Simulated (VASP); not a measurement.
# Mn (P6_3/mmc) in VASP: single point with PBE

Aim: the single point of Mn with PBE.

All numbers are computed with VASP 6.6.1; they aren't measurements. Logs are shortened: lines on timing, memory, paths and dates and some standing lists are left out, and cuts for length are marked.

## Step 1: The cell of the first run

Symmetry: P6_3/mmc, No. 194, hexagonal system. The conventional cell has a = 2.580 Å, b = 2.580 Å, c = 4.150 Å, α = 90.00°, β = 90.00°, γ = 120.00°. Mn (site symmetry -6m2) has 12 Mn at 2.55 to 2.58 Å within 3.4 Å.

This isn't the form of Mn at room conditions, which is a 58-atom cubic cell.

## Step 2: Single point, PBE, non-collinear spin, typed start

The input, INCAR:

```
  PREC = Accurate
  ENCUT = 500
  EDIFF = 1E-6
  ISMEAR = 0
  SIGMA = 0.1
  LREAL = False
  LASPH = True
  NELM = 200
  ALGO = Normal
  ISIF = 2
  LWAVE = False
  LCHARG = False
  LNONCOLLINEAR = True
  MAGMOM = 0 0 2.5 0 0 2.5
  LORBIT = 11
  LMAXMIX = 4
  GGA = PE
  NBANDS = 38
  GGA_COMPAT = False
```

The input, KPOINTS:

```
regular mesh
0
Gamma
  5 5 3
```

The input, POSCAR:

```
Mn
1.0
    2.5800000000      0.0000000000      0.0000000000
   -1.2900000000      2.2343455420      0.0000000000
    0.0000000000      0.0000000000      4.1500000000
Mn
2
Direct
    0.3333333330      0.6666666670      0.2500000000
    0.6666666670      0.3333333330      0.7500000000
```

Potentials or basis: VASP PAW PBE potentials, release 64 (Mn_pv).

Launch:

```
$ cat potpaw_PBE.64/Mn_pv/POTCAR > POTCAR
$ mpirun -np 1 vasp_ncl > vasp.out
```

OUTCAR:

```text
PREC = Accurate
   ENCUT = 500
   EDIFF = 1E-6
   ISMEAR = 0
   LREAL = False
   LASPH = True
   NELM = 200
   ISIF = 2
   LNONCOLLINEAR = True
   LORBIT = 11
   GGA = PE

 ion  position               nearest neighbor table
   1  0.333  0.667  0.250-   2 2.55   2 2.55   2 2.55   2 2.55   2 2.55   2 2.55
   2  0.667  0.333  0.750-   1 2.55   1 2.55   1 2.55   1 2.55   1 2.55   1 2.55

  LATTYP: Found a hexagonal cell.
 ALAT       =     2.5800000000
 C/A-ratio  =     1.6085271318

  Lattice vectors:

 A1 = (   2.5800000000,   0.0000000000,   0.0000000000)
 A2 = (  -1.2900000000,   2.2343455420,   0.0000000000)
 A3 = (   0.0000000000,   0.0000000000,   4.1500000000)

Analysis of symmetry for initial positions (statically):
=====================================================================
 Subroutine PRICEL returns:
 Original cell was already a primitive cell.

 Routine SETGRP: Setting up the symmetry group for a
 hexagonal supercell.

 Subroutine GETGRP returns: Found 24 space group operations
 (whereof 12 operations were pure point group operations)
 out of a pool of 24 trial point group operations.

The static configuration has the point symmetry D_3d.
 The point group associated with its full space group is D_6h.

Analysis of symmetry for dynamics (positions and initial velocities):
=====================================================================
 Subroutine PRICEL returns:
 Original cell was already a primitive cell.

 Routine SETGRP: Setting up the symmetry group for a
 hexagonal supercell.

 Subroutine GETGRP returns: Found 24 space group operations
 (whereof 12 operations were pure point group operations)
 out of a pool of 24 trial point group operations.

The dynamic configuration has the point symmetry D_3d.
 The point group associated with its full space group is D_6h.

Analysis of structural, dynamic, and magnetic symmetry:
=====================================================================
 Subroutine PRICEL returns:
 Original cell was already a primitive cell.

 Routine SETGRP: Setting up the symmetry group for a
 hexagonal supercell.

 Subroutine GETGRP returns: Found 12 space group operations
 (whereof  6 operations were pure point group operations)
 out of a pool of 24 trial point group operations.

The overall configuration has the point symmetry S_6 .
 The point group associated with its full space group is C_6h.

 Subroutine INISYM returns: Found 12 space group operations
 (whereof  6 operations are pure point group operations),
 and found     1 'primitive' translations

----------------------------------------------------------------------------------------

                                     Primitive cell

  volume of cell :      23.9231

  direct lattice vectors                    reciprocal lattice vectors
     2.580000000  0.000000000  0.000000000     0.387596899  0.223779174  0.000000000
    -1.290000000  2.234345542  0.000000000     0.000000000  0.447558348  0.000000000
     0.000000000  0.000000000  4.150000000     0.000000000  0.000000000  0.240963855

  length of vectors
     2.580000000  2.580000000  4.150000000     0.447558348  0.447558348  0.240963855

  position of ions in fractional coordinates (direct lattice)
     0.333333333  0.666666667  0.250000000
     0.666666667  0.333333333  0.750000000

  ion indices of the primitive-cell ions
   primitive index   ion index
                 1           1
                 2           2

----------------------------------------------------------------------------------------

 KPOINTS: regular mesh

Automatic generation of k-mesh.
 Grid dimensions read from file:
 generate k-points for:    5    5    3

 Generating k-lattice:

  Cartesian coordinates                     Fractional coordinates (reciprocal lattice)
     0.077519380  0.044755835  0.000000000     0.200000000  0.000000000  0.000000000
     0.000000000  0.089511670  0.000000000     0.000000000  0.200000000  0.000000000
     0.000000000  0.000000000  0.080321285     0.000000000  0.000000000  0.333333333

  Length of vectors
     0.089511670  0.089511670  0.080321285

  Shift w.r.t. Gamma in fractional coordinates (k-lattice)
     0.000000000  0.000000000  0.000000000

 Subroutine IBZKPT returns following result:
 ===========================================

 Found     10 irreducible k-points:

 Following reciprocal coordinates:
            Coordinates               Weight
  0.000000  0.000000  0.000000      1.000000
  0.200000  0.000000  0.000000      6.000000
  0.400000  0.000000  0.000000      6.000000
  0.200000  0.200000  0.000000      6.000000
  0.400000  0.200000  0.000000      6.000000
  0.000000  0.000000  0.333333      2.000000
  0.200000  0.000000  0.333333     12.000000
  0.400000  0.000000  0.333333     12.000000
  0.200000  0.200000  0.333333     12.000000
  0.400000  0.200000  0.333333     12.000000
   k-points           NKPTS =     10   k-points in BZ     NKDIM =     10   number of bands    NBANDS=     38
   number of dos      NEDOS =    301   number of ions     NIONS =      2
   total plane-waves  NPLWV =  12000
   dimension x,y,z NGX =    20 NGY =   20 NGZ =   30
   dimension x,y,z NGXF=    40 NGYF=   40 NGZF=   60
   ions per type =               2
   NGX,Y,Z   is equivalent  to a cutoff of  12.89, 12.89, 12.02 a.u.
   NGXF,Y,Z  is equivalent  to a cutoff of  25.77, 25.77, 24.04 a.u.
 SYSTEM =  unknown system
   PREC   = accura    normal or accurate (medium, high low for compatibility)
   ISTART =      0    job   : 0-new  1-cont  2-samecut
   ICHARG =      2    charge: 1-file 2-atom 10-const
   ISPIN  =      1    spin polarized calculation?
   LNONCOLLINEAR =      T non collinear calculations
   LSORBIT =      F    spin-orbit coupling
   LASPH  =      T    aspherical Exc in radial PAW
   ENCUT  =  500.0 eV  36.75 Ry    6.06 a.u.   4.70  4.70  7.57*2*pi/ulx,y,z
   NELM   =    200;   NELMIN=  2; NELMDL= -5     # of ELM steps
   EDIFF  = 0.1E-05   stopping-criterion for ELM
   LREAL  =      F    real-space projection
   EDIFFG = 0.1E-04   stopping-criterion for IOM
   NSW    =      0    number of steps for IOM
   IBRION =     -1    ionic relax: 0-MD 1-quasi-New 2-CG
   NFREE  =      0    steps in history (QN), initial steepest desc. (CG)
   ISIF   =      2    stress and relaxation
   ISYM   =      2    0-nonsym 1-usesym 2-fastsym
   POTIM  = 0.5000    time-step for ionic-motion
   TEBEG  =    0.0;   TEEND  =   0.0 temperature during run
   PSTRESS=    0.0 pullay stress
   NELECT =      26.0000    total number of electrons
   NUPDOWN=      -1.0000    fix difference up-down
   EMIN   =  10.00;   EMAX   =-10.00  energy-range for DOS
   EFERMI =   0.00;   METHOD = LEGACY
   ISMEAR =     0;   SIGMA  =   0.10  broadening in eV -4-tet -1-fermi 0-gaus
   EFERMI_NEDOS =   21; number of points for ismear=-14 and -15
   IALGO  =     38    algorithm
   IMIX   =      4    mixing-type and parameters
     AMIX     =   0.40;   BMIX     =  1.00
     AMIX_MAG =   1.60;   BMIX_MAG =  1.00
  volume/ion in A,a.u.               =      11.96        80.72
  Fermi-wavevector in a.u.,A,eV,Ry     =   1.683165  3.180720 38.545887  2.833043
  Thomas-Fermi vector in A             =   2.766414
   LORBIT       =     11    0 simple, 1 ext, 2 COOP (PROOUT), +10 PAW based schemes
   GGA     = PE    functional components
   LHFCALC =     F    Hartree Fock is set to
   AEXX    =    0.0000 exact exchange contribution
   IVDW    =     0    specifies the selected vdW correction
   LEPSILON=     F    determine dielectric tensor
   LRPA    =     F    only Hartree local field effects (RPA)
 Gauss-broadening in eV      SIGMA  =   0.10
  energy-cutoff  :      500.00
  volume of cell :       23.92
 maximum number of plane-waves:      1242
 NGX is ok and might be reduce to    20

 number of electron      25.9999967 magnetization      -0.0000000     -0.0000000      0.2093711

 number of electron      25.9999967 magnetization       0.0000000      0.0000000      0.1792894

 number of electron      25.9999967 magnetization       0.0000000     -0.0000000      0.1677730

 Free energy of the ion-electron system (eV)
  ---------------------------------------------------
  ext. energy  EPLUGINS =         0.00000000
  ---------------------------------------------------
  free energy    TOTEN  =       -17.72929171 eV

  energy without entropy =      -17.71077830  energy(sigma->0) =      -17.72003500

 E-fermi :   8.9551     XC(G=0): -13.3757

 val. band max:        8.9446125016   @ k =   0.2000   0.0000   0.0000
 cond. band min:       8.9579559169   @ k =   0.4000   0.2000   0.3333
 fundamental gap:      0.0133434153
 Fermi energy:         8.9551299239

 k-point     1 :       0.0000    0.0000    0.0000
  band No.  band energies     occupation
      1     -39.1613      1.00000
      2     -39.0903      1.00000
      3     -38.7261      1.00000
      4     -38.7261      1.00000
      5     -38.6485      1.00000
      6     -38.6485      1.00000
[... 30 lines left out ...]
     37      17.1443      0.00000
     38      17.2164      0.00000
[... 367 lines left out ...]
     37      18.2558      0.00000
     38      18.3018      0.00000

------------------------ aborting loop because EDIFF is reached ----------------------------------------

  FORCE on cell =-STRESS in cart. coord.  units (eV):
  Direction    XX          YY          ZZ          XY          YZ          ZX
  --------------------------------------------------------------------------------------
  -------------------------------------------------------------------------------------
  Total       -3.4885286     -3.4885286     -4.3309514      0.0000019      0.0000000      0.0000000
  in kB     -233.6332918   -233.6332919   -290.0519284      0.0001263      0.0000000      0.0000000
  external PRESSURE =    -252.4395040 kB  Pullay stress =       0.0000000 kB

 VOLUME and BASIS-vectors are now :
 -----------------------------------------------------------------------------
  energy-cutoff  :      500.00
  volume of cell :       23.92
      direct lattice vectors                 reciprocal lattice vectors
     2.580000000  0.000000000  0.000000000     0.387596899  0.223779174  0.000000000
    -1.290000000  2.234345542  0.000000000     0.000000000  0.447558348  0.000000000
     0.000000000  0.000000000  4.150000000     0.000000000  0.000000000  0.240963855

 POSITION                                       TOTAL-FORCE (eV/Angst)
 -----------------------------------------------------------------------------------
     -0.00000      1.48956      1.03750         0.000000     -0.000000      0.000000
      1.29000      0.74478      3.11250        -0.000000      0.000000     -0.000000
 -----------------------------------------------------------------------------------
    total drift:                               -0.000000      0.000000     -0.000000

  FREE ENERGIE OF THE ION-ELECTRON SYSTEM (eV)
  ---------------------------------------------------
  free  energy   TOTEN  =       -17.7292917111 eV

  energy  without entropy=      -17.7107782977  energy(sigma->0) =      -17.72003500

 total charge

# of ion       s       p       d       tot
------------------------------------------
    1        0.384   6.324   5.088  11.796
    2        0.384   6.324   5.088  11.796
--------------------------------------------------
tot          0.769  12.647  10.176  23.593

 magnetization (x)

# of ion       s       p       d       tot
------------------------------------------
    1        0.000   0.000   0.000   0.000
    2        0.000   0.000  -0.000  -0.000
--------------------------------------------------
tot          0.000   0.000   0.000   0.000

 magnetization (y)

# of ion       s       p       d       tot
------------------------------------------
    1        0.000   0.000  -0.000  -0.000
    2        0.000   0.000   0.000   0.000
--------------------------------------------------
tot          0.000   0.000  -0.000   0.000

 magnetization (z)

# of ion       s       p       d       tot
------------------------------------------
    1       -0.001   0.000   0.083   0.082
    2       -0.001   0.000   0.083   0.082
--------------------------------------------------
tot         -0.001   0.000   0.165   0.164
```

Wall time 45 s (1 thread of Intel Xeon 8481C, shared host); peak memory 0.18 GiB.

Results:

| Property | Result |
| --- | --- |
| Free energy | -17.7293 eV |
| Pressure | -25.2 GPa |
| Band gap on the k mesh | zero (bands 26 and 27 overlap by 1.30 eV) |
| Net moment | 0.17 μB per cell |
| Valence electrons inside the program's atomic spheres | Mn 11.80 |

Stress tensor (GPa, compression positive):
```
-23.36   0.00   0.00
  0.00 -23.36   0.00
  0.00   0.00 -29.01
```

Moments on the atoms (μB; x, y, z):
```
Mn  0.00 0.00 0.08
Mn  0.00 0.00 0.08
```

Caveat: the k points lie up to 0.56 Å⁻¹ apart, too coarse for converged energies and pressures of a metal.
